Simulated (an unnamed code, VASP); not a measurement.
**KTi: VASP beside the unnamed code**

```
K Ti
1.0
     4.38627    0.00000    0.00000
     0.00000    4.38627    0.00000
     0.00000    0.00000    5.54243
K Ti
2 2
Direct
  0.00000 0.50000 0.23510
  0.50000 0.00000 0.76490
  0.00000 0.00000 0.00000
  0.50000 0.50000 0.00000
```

Alike in both runs: task relaxation of cell and atoms; functional PBE; k mesh 4 × 4 × 4; occupations gaussian, width 0.1 eV; no spin polarisation.

|  | VASP | unnamed code |
| --- | --- | --- |
| version | VASP 6.6.1 | unnamed code |
| potentials or method | VASP PAW PBE potentials, release 64 (K_sv, Ti_sv) | scalar-relativistic, plane waves, PAW |
| plane-wave cutoff (eV) | 600 | 420 |
| valence electrons in the cell | 42 | 42 |

```tsv
	VASP	unnamed code	unnamed code less VASP
gap on the k mesh at the Fermi level, each at its own relaxed structure (eV)	none	none	-
relaxed volume (Å³/atom)	33.37	36.62	+3.256
relaxed length of the cell vector where the two differ most in proportion (Å)	9.817	10.933	+1.1164
```

A gap of «none» marks a metal or a gap that the smearing closes. One of these differences is far larger than is usual between the two programs; its cause wasn't traced.

Noted on VASP's run: the volume moved by over 15 %.

How long it took:

- unnamed code: 108 s of wall time on 1 thread of an Arm Neoverse V1, started by `dft run input.yaml --threads 1 --pin off --max-ram 2560MiB --backend cpu --events-out ev --progress --plain --runs-dir out`.

Each run was timed once on a host shared with other jobs, which can slow it. The unnamed code's time covers its whole relaxation, of 28 steps. The unnamed code was a development build. These times show the scale of the cost.
